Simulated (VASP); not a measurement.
# ZnHOF (Pnma) in VASP: single point with PBE

Aim: the single point of ZnHOF with PBE.

All numbers are computed with VASP 6.6.1; they aren't measurements. Logs are shortened: lines on timing, memory, paths and dates and some standing lists are left out, and cuts for length are marked.

## (1) The cell of the first run

It takes space group Pnma (No. 62, orthorhombic). The conventional cell has a = 10.228 Å, b = 3.112 Å, c = 4.716 Å, α = 90.00°, β = 90.00°, γ = 90.00°. Zn (site symmetry m) has 3 O at 2.03 to 2.09 Å and 3 F at 2.10 to 2.14 Å and 2 H at 2.59 Å within 2.7 Å. Within 1.3 Å of H (site symmetry m) lie 1 O at 0.98 Å. O (site symmetry m) has 1 H at 0.98 Å within 1.3 Å. Within 2.4 Å of F (site symmetry m) lie 1 H at 1.77 Å and 3 Zn at 2.10 to 2.14 Å.

## (2) Single point, PBE

INCAR reads:

```
PREC = Accurate
ENCUT = 520
EDIFF = 1E-7
ISMEAR = -1
SIGMA = 0.02
LREAL = Auto
LASPH = True
NELM = 60
ALGO = Normal
ISIF = 2
LWAVE = False
LCHARG = False
GGA = PE
NBANDS = 66
```

KPOINTS reads:

```
Automatic mesh
0
Gamma
  2 7 5
```

POSCAR reads:

```
ZnHOF
1.0
   10.2280000000      0.0000000000      0.0000000000
    0.0000000000      3.1125000000      0.0000000000
    0.0000000000      0.0000000000      4.7165000000
Zn H O F
4 4 4 4
Direct
    0.1282436439      0.7500000000      0.5248567626
    0.3717563561      0.2500000000      0.0248567626
    0.6282436439      0.7500000000      0.9751432374
    0.8717563561      0.2500000000      0.4751432374
    0.9140842204      0.7500000000      0.9036416829
    0.5859157796      0.2500000000      0.4036416829
    0.4140842204      0.7500000000      0.5963583171
    0.0859157796      0.2500000000      0.0963583171
    0.4418175361      0.7500000000      0.7952387250
    0.0581824639      0.2500000000      0.2952387250
    0.9418175361      0.7500000000      0.7047612750
    0.5581824639      0.2500000000      0.2047612750
    0.1935595934      0.2500000000      0.8019524629
    0.3064404066      0.7500000000      0.3019524629
    0.6935595934      0.2500000000      0.6980475371
    0.8064404066      0.7500000000      0.1980475371
```

Potentials or basis: VASP PAW PBE potentials, release 64 (Zn, H, O, F).

Started as:

```
$ cat potpaw_PBE.64/Zn/POTCAR potpaw_PBE.64/H/POTCAR potpaw_PBE.64/O/POTCAR potpaw_PBE.64/F/POTCAR > POTCAR
$ mpirun -np 1 vasp_std > vasp.out
```

OUTCAR:

```text
PREC = Accurate
   ENCUT = 520
   EDIFF = 1E-7
   ISMEAR = -1
   LREAL = Auto
   LASPH = True
   NELM = 60
   ISIF = 2
   GGA = PE

 ion  position               nearest neighbor table
   1  0.128  0.750  0.525-  10 2.03  10 2.03  11 2.09  14 2.10  13 2.14  13 2.14
   2  0.372  0.250  0.025-   9 2.03   9 2.03  12 2.09  13 2.10  14 2.14  14 2.14
   3  0.628  0.750  0.975-  12 2.03  12 2.03   9 2.09  16 2.10  15 2.14  15 2.14
   4  0.872  0.250  0.475-  11 2.03  11 2.03  10 2.09  15 2.10  16 2.14  16 2.14
   5  0.914  0.750  0.904-  11 0.98
   6  0.586  0.250  0.404-  12 0.98
   7  0.414  0.750  0.596-   9 0.98
   8  0.086  0.250  0.096-  10 0.98
   9  0.442  0.750  0.795-   7 0.98   2 2.03   2 2.03   3 2.09
  10  0.058  0.250  0.295-   8 0.98   1 2.03   1 2.03   4 2.09
  11  0.942  0.750  0.705-   5 0.98   4 2.03   4 2.03   1 2.09
  12  0.558  0.250  0.205-   6 0.98   3 2.03   3 2.03   2 2.09
  13  0.194  0.250  0.802-   2 2.10   1 2.14   1 2.14
  14  0.306  0.750  0.302-   1 2.10   2 2.14   2 2.14
  15  0.694  0.250  0.698-   4 2.10   3 2.14   3 2.14
  16  0.806  0.750  0.198-   3 2.10   4 2.14   4 2.14

  LATTYP: Found a simple orthorhombic cell.
 ALAT       =     3.1125000000
 B/A-ratio  =     1.5153413655
 C/A-ratio  =     3.2861044177

  Lattice vectors:

 A1 = (   0.0000000000,   3.1125000000,   0.0000000000)
 A2 = (   0.0000000000,   0.0000000000,   4.7165000000)
 A3 = (  10.2280000000,   0.0000000000,   0.0000000000)

Analysis of symmetry for initial positions (statically):
=====================================================================
 Subroutine PRICEL returns:
 Original cell was already a primitive cell.

 Routine SETGRP: Setting up the symmetry group for a
 simple orthorhombic supercell.

 Subroutine GETGRP returns: Found  8 space group operations
 (whereof  2 operations were pure point group operations)
 out of a pool of  8 trial point group operations.

The static configuration has the point symmetry S_2 .
 The point group associated with its full space group is D_2h.

Analysis of symmetry for dynamics (positions and initial velocities):
=====================================================================
 Subroutine PRICEL returns:
 Original cell was already a primitive cell.

 Routine SETGRP: Setting up the symmetry group for a
 simple orthorhombic supercell.

 Subroutine GETGRP returns: Found  8 space group operations
 (whereof  2 operations were pure point group operations)
 out of a pool of  8 trial point group operations.

The dynamic configuration has the point symmetry S_2 .
 The point group associated with its full space group is D_2h.

 Subroutine INISYM returns: Found  8 space group operations
 (whereof  2 operations are pure point group operations),
 and found     1 'primitive' translations

----------------------------------------------------------------------------------------

                                     Primitive cell

  volume of cell :     150.1481

  direct lattice vectors                    reciprocal lattice vectors
    10.228000000  0.000000000  0.000000000     0.097770825  0.000000000  0.000000000
     0.000000000  3.112500000  0.000000000     0.000000000  0.321285141  0.000000000
     0.000000000  0.000000000  4.716500000     0.000000000  0.000000000  0.212021626

  length of vectors
    10.228000000  3.112500000  4.716500000     0.097770825  0.321285141  0.212021626

  position of ions in fractional coordinates (direct lattice)
     0.128243644  0.750000000  0.524856763
     0.371756356  0.250000000  0.024856763
     0.628243644  0.750000000  0.975143237
     0.871756356  0.250000000  0.475143237
     0.914084220  0.750000000  0.903641683
     0.585915780  0.250000000  0.403641683
[... 8 lines left out ...]
     0.693559593  0.250000000  0.698047537
     0.806440407  0.750000000  0.198047537

  ion indices of the primitive-cell ions
   primitive index   ion index
                 1           1
                 2           2
                 3           3
                 4           4
                 5           5
                 6           6
[... 8 lines left out ...]
                15          15
                16          16

----------------------------------------------------------------------------------------

 KPOINTS: Automatic mesh

Automatic generation of k-mesh.
 Grid dimensions read from file:
 generate k-points for:    2    7    5

 Generating k-lattice:

  Cartesian coordinates                     Fractional coordinates (reciprocal lattice)
     0.048885413  0.000000000  0.000000000     0.500000000  0.000000000  0.000000000
     0.000000000  0.045897877  0.000000000     0.000000000  0.142857143  0.000000000
     0.000000000  0.000000000  0.042404325     0.000000000  0.000000000  0.200000000

  Length of vectors
     0.048885413  0.045897877  0.042404325

  Shift w.r.t. Gamma in fractional coordinates (k-lattice)
     0.000000000  0.000000000  0.000000000

 Subroutine IBZKPT returns following result:
 ===========================================

 Found     24 irreducible k-points:

 Following reciprocal coordinates:
            Coordinates               Weight
  0.000000  0.000000  0.000000      1.000000
  0.500000  0.000000  0.000000      1.000000
  0.000000  0.142857  0.000000      2.000000
  0.500000  0.142857  0.000000      2.000000
  0.000000  0.285714  0.000000      2.000000
  0.500000  0.285714  0.000000      2.000000
[... 16 lines left out ...]
  0.000000  0.428571  0.400000      4.000000
  0.500000  0.428571  0.400000      4.000000
   k-points           NKPTS =     24   k-points in BZ     NKDIM =     24   number of bands    NBANDS=     66
   number of dos      NEDOS =    301   number of ions     NIONS =     16
   total plane-waves  NPLWV =  69120
   dimension x,y,z NGX =    80 NGY =   24 NGZ =   36
   dimension x,y,z NGXF=   160 NGYF=   48 NGZF=   72
   ions per type =               4   4   4   4
   NGX,Y,Z   is equivalent  to a cutoff of  13.00, 12.82, 12.69 a.u.
   NGXF,Y,Z  is equivalent  to a cutoff of  26.01, 25.64, 25.38 a.u.
 SYSTEM =  unknown system
   PREC   = accura    normal or accurate (medium, high low for compatibility)
   ISTART =      0    job   : 0-new  1-cont  2-samecut
   ICHARG =      2    charge: 1-file 2-atom 10-const
   ISPIN  =      1    spin polarized calculation?
   LNONCOLLINEAR =      F non collinear calculations
   LSORBIT =      F    spin-orbit coupling
   LASPH  =      T    aspherical Exc in radial PAW
   ENCUT  =  520.0 eV  38.22 Ry    6.18 a.u.  19.02  5.79  8.77*2*pi/ulx,y,z
   NELM   =     60;   NELMIN=  2; NELMDL= -5     # of ELM steps
   EDIFF  = 0.1E-06   stopping-criterion for ELM
   LREAL  =      T    real-space projection
   EDIFFG = 0.1E-05   stopping-criterion for IOM
   NSW    =      0    number of steps for IOM
   IBRION =     -1    ionic relax: 0-MD 1-quasi-New 2-CG
   NFREE  =      0    steps in history (QN), initial steepest desc. (CG)
   ISIF   =      2    stress and relaxation
   ISYM   =      2    0-nonsym 1-usesym 2-fastsym
   POTIM  = 0.5000    time-step for ionic-motion
   TEBEG  =    0.0;   TEEND  =   0.0 temperature during run
   PSTRESS=    0.0 pullay stress
   NELECT =     104.0000    total number of electrons
   NUPDOWN=      -1.0000    fix difference up-down
   EMIN   =  10.00;   EMAX   =-10.00  energy-range for DOS
   EFERMI =   0.00;   METHOD = LEGACY
   ISMEAR =    -1;   SIGMA  =   0.02  broadening in eV -4-tet -1-fermi 0-gaus
   EFERMI_NEDOS =   21; number of points for ismear=-14 and -15
   IALGO  =     38    algorithm
   IMIX   =      4    mixing-type and parameters
     AMIX     =   0.40;   BMIX     =  1.00
     AMIX_MAG =   1.60;   BMIX_MAG =  1.00
  volume/ion in A,a.u.               =       9.38        63.33
  Fermi-wavevector in a.u.,A,eV,Ry     =   1.448480  2.737231 28.546324  2.098096
  Thomas-Fermi vector in A             =   2.566316
   LORBIT       =      0    0 simple, 1 ext, 2 COOP (PROOUT), +10 PAW based schemes
   GGA     = PE    functional components
   LHFCALC =     F    Hartree Fock is set to
   AEXX    =    0.0000 exact exchange contribution
   IVDW    =     0    specifies the selected vdW correction
   LEPSILON=     F    determine dielectric tensor
   LRPA    =     F    only Hartree local field effects (RPA)
 non-spin polarized calculation
  energy-cutoff  :      520.00
  volume of cell :      150.15
 maximum number of plane-waves:      4074
 NGX is ok and might be reduce to    80
   NGX = 39   NGY = 11   NGZ = 17

 number of electron     104.0000025 magnetization

 Free energy of the ion-electron system (eV)
  ---------------------------------------------------
  ext. energy  EPLUGINS =         0.00000000
  ---------------------------------------------------
  free energy    TOTEN  =       -70.61488165 eV

  energy without entropy =      -70.61488165  energy(sigma->0) =      -70.61488165

 E-fermi :   0.6593     XC(G=0): -10.3300

 val. band max:        0.1814601725   @ k =   0.0000   0.0000   0.0000
 cond. band min:       2.8633646720   @ k =   0.0000   0.0000   0.0000
 fundamental gap:      2.6819044995
 Fermi energy:         0.6592980382

 k-point     1 :       0.0000    0.0000    0.0000
  band No.  band energies     occupation
      1     -22.2034      2.00000
      2     -22.1715      2.00000
      3     -21.8968      2.00000
      4     -21.8820      2.00000
      5     -18.3353      2.00000
      6     -18.2590      2.00000
[... 56 lines left out ...]
     63      11.1595      0.00000
     64      11.7066      0.00000

 k-point     2 :       0.5000    0.0000    0.0000
  band No.  band energies     occupation
      1     -22.1879      2.00000
      2     -22.1879      2.00000
      3     -21.8890      2.00000
      4     -21.8890      2.00000
      5     -18.2983      2.00000
      6     -18.2983      2.00000
[... 1463 lines left out ...]
     63      11.2208      0.00000
     64      11.6168      0.00000

 k-point    24 :       0.5000    0.4286    0.4000
  band No.  band energies     occupation
      1     -21.9222      2.00000
      2     -21.9222      2.00000
      3     -21.9014      2.00000
      4     -21.9014      2.00000
      5     -17.8874      2.00000
      6     -17.8874      2.00000
[... 56 lines left out ...]
     63      11.3657      0.00000
     64      11.3657      0.00000
 [bands above 64 left out]

------------------------ aborting loop because EDIFF is reached ----------------------------------------

  FORCE on cell =-STRESS in cart. coord.  units (eV):
  Direction    XX          YY          ZZ          XY          YZ          ZX
  --------------------------------------------------------------------------------------
  -------------------------------------------------------------------------------------
  Total        5.3898617      5.8658880      3.4909069      0.0000000      0.0000000      0.0000000
  in kB       57.5133001     62.5928072     37.2502276      0.0000000      0.0000000      0.0000000
  external PRESSURE =      52.4521116 kB  Pullay stress =       0.0000000 kB

 VOLUME and BASIS-vectors are now :
 -----------------------------------------------------------------------------
  energy-cutoff  :      520.00
  volume of cell :      150.15
      direct lattice vectors                 reciprocal lattice vectors
    10.228000000  0.000000000  0.000000000     0.097770825  0.000000000  0.000000000
     0.000000000  3.112500000  0.000000000     0.000000000  0.321285141  0.000000000
     0.000000000  0.000000000  4.716500000     0.000000000  0.000000000  0.212021626

 POSITION                                       TOTAL-FORCE (eV/Angst)
 -----------------------------------------------------------------------------------
      1.31168      2.33437      2.47549         0.002999      0.000000      0.023248
      3.80232      0.77812      0.11724        -0.002999      0.000000      0.023248
      6.42568      2.33437      4.59926         0.002999     -0.000000     -0.023248
      8.91632      0.77812      2.24101        -0.002999     -0.000000     -0.023248
      9.34925      2.33437      4.26203        -0.031149     -0.000000      0.076122
      5.99275      0.77812      1.90378         0.031149     -0.000000      0.076122
[... 8 lines left out ...]
      7.09373      0.77812      3.29234        -0.010687      0.000000     -0.012680
      8.24827      2.33437      0.93409         0.010687      0.000000     -0.012680
 -----------------------------------------------------------------------------------
    total drift:                                0.000000      0.000000      0.000000

  FREE ENERGIE OF THE ION-ELECTRON SYSTEM (eV)
  ---------------------------------------------------
  free  energy   TOTEN  =       -70.6148816546 eV

  energy  without entropy=      -70.6148816546  energy(sigma->0) =      -70.61488165
```

Run time: 5.3 min. Hardware: 1 thread of Intel Xeon Platinum 8488C (Sapphire Rapids), shared host; peak memory 0.33 GiB.

Results:

| Item | Value |
| --- | --- |
| Free energy | -70.6149 eV |
| Pressure | 5.2 GPa |
| Largest force | 0.082 eV/Å |
| Band gap on the k mesh | 2.68 eV |

Forces in eV/Å, atoms in the order of the input:
```
Zn   0.003  0.000  0.023
Zn  -0.003  0.000  0.023
Zn   0.003  0.000 -0.023
Zn  -0.003  0.000 -0.023
H   -0.031  0.000  0.076
H    0.031  0.000  0.076
H   -0.031  0.000 -0.076
H    0.031  0.000 -0.076
O    0.040  0.000  0.001
O   -0.040  0.000  0.001
O    0.040  0.000 -0.001
O   -0.040  0.000 -0.001
F   -0.011  0.000  0.013
F    0.011  0.000  0.013
F   -0.011  0.000 -0.013
F    0.011  0.000 -0.013
```

Caveat: the cell stands under pressure.
